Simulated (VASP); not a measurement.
A run of VASP 6.6.1 is set up as follows.

File INCAR:

```
SYSTEM = TePb
  PREC = Accurate
  ENCUT = 600
  EDIFF = 1E-8
  ISMEAR = 0
  SIGMA = 0.01
  LREAL = .FALSE.
  LASPH = .TRUE.
  NELM = 80
  ALGO = Normal
  ISIF = 3
  LWAVE = .FALSE.
  LCHARG = .FALSE.
  GGA = CA
  IBRION = 6
  NFREE = 2
  POTIM = 0.015
  NSW = 1
```

The input KPOINTS:

```
Automatic mesh
0
G
  6 6 6
  0 0 0
```

The input POSCAR:

```
TePb
1.0
    0.0000000000      3.0393846266      3.0393846266
    3.0393846266      0.0000000000      3.0393846266
    3.0393846266      3.0393846266      0.0000000000
Te Pb
1 1
Direct
    0.5000000000      0.5000000000      0.5000000000
    0.0000000000      0.0000000000      0.0000000000
```

Potentials or basis: VASP PAW LDA potentials, release 64 (Te, Pb_d).

Command:

```console
$ cat potpaw_LDA.64/Te/POTCAR potpaw_LDA.64/Pb_d/POTCAR > POTCAR
$ mpirun -np 1 vasp_std > vasp.out
```

(1) Predict the elastic constants C11, C12, C44.

(2) What does it give for the Voigt bulk modulus?

(3) Predict the highest phonon frequency at Γ, LO-TO splitting left out.

Answers

(1) 253, 13, 14 GPa.

(2) 93 GPa.

(3) 70 cm⁻¹.

On the elastic constants: the cell is under a pressure of 10.2 GPa, the mean of the first three numbers on the first "in kB" line of OUTCAR. By convention, VASP's IBRION = 6 tables give the curvature of the energy in logarithmic strain, while the moduli and stability follow from the slopes of stress against strain. In a stressed cell the two differ by the pressure in the nine constants of the upper-left block (C11, C12, …, C33). So 10.2 GPa was added to those nine, and the others, such as C44, are unchanged. That makes C11 253 GPa in place of 243, and the Voigt bulk modulus 93 GPa in place of 83.

Caveat: the cell is under stress, which shifts elastic constants.

Cost: the LDA elastic-constant run behind this (2 atoms in its input) took 4.8 min of wall time on one MPI rank of Intel Xeon 6975P-C (Granite Rapids). The host was shared, so the time is rough.
